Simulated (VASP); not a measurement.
Input of a VASP 6.6.1 run:

INCAR

```
ALGO = Fast
DIPOL = 0.5 0.5 0.500
EDIFF = 1E-6
ENCUT = 520
GGA = PE
IDIPOL = 3
ISIF = 2
ISMEAR = 0
LASPH = True
LCHARG = False
LDIPOL = True
LREAL = False
LWAVE = False
NBANDS = 58
NELM = 100
PREC = Accurate
SIGMA = 0.1
```

KPOINTS

```
k-points
0
Gamma
  11 11 1
```

POSCAR

```
W
1.0
    3.1835485389      0.0000000000      0.0000000000
    0.0000000000      3.1835485389      0.0000000000
    0.0000000000      0.0000000000     24.5506456167
W
7
Direct
    0.5000000000      0.5000000000      0.3119121711
    0.0000000000      0.0000000000      0.3695290360
    0.5000000000      0.5000000000      0.4357731494
    0.0000000000      0.0000000000      0.5000000002
    0.5000000000      0.5000000000      0.5642268508
    0.0000000000      0.0000000000      0.6304709635
    0.5000000000      0.5000000000      0.6880878290
```

Potentials or basis: VASP PAW PBE potentials, release 64 (W_sv).

Launch:

```console
$ cat potpaw_PBE.64/W_sv/POTCAR > POTCAR
$ mpirun -np 1 vasp_std > vasp.out
```

Question: What does it give for the band gap on the k mesh?

Answer: Zero (bands 49 and 50 overlap by 1.80 eV).

Question: Estimate the largest force.

Answer: 0.048 eV/Å.

Forces on the atoms (eV/Å):
```
W    0.000  0.000 -0.048
W    0.000  0.000  0.004
W    0.000  0.000 -0.003
W    0.000  0.000  0.000
W    0.000  0.000  0.003
W    0.000  0.000 -0.004
W    0.000  0.000  0.048
```

Caveat: spin-orbit coupling is left out, which moves the levels of the heavy elements.

Time and hardware: the PBE single point behind this (7 atoms in its input) took 4.6 min (wall time) on one MPI rank of Intel Xeon 6975P-C (Granite Rapids). The host was shared with other jobs, which can slow a run.
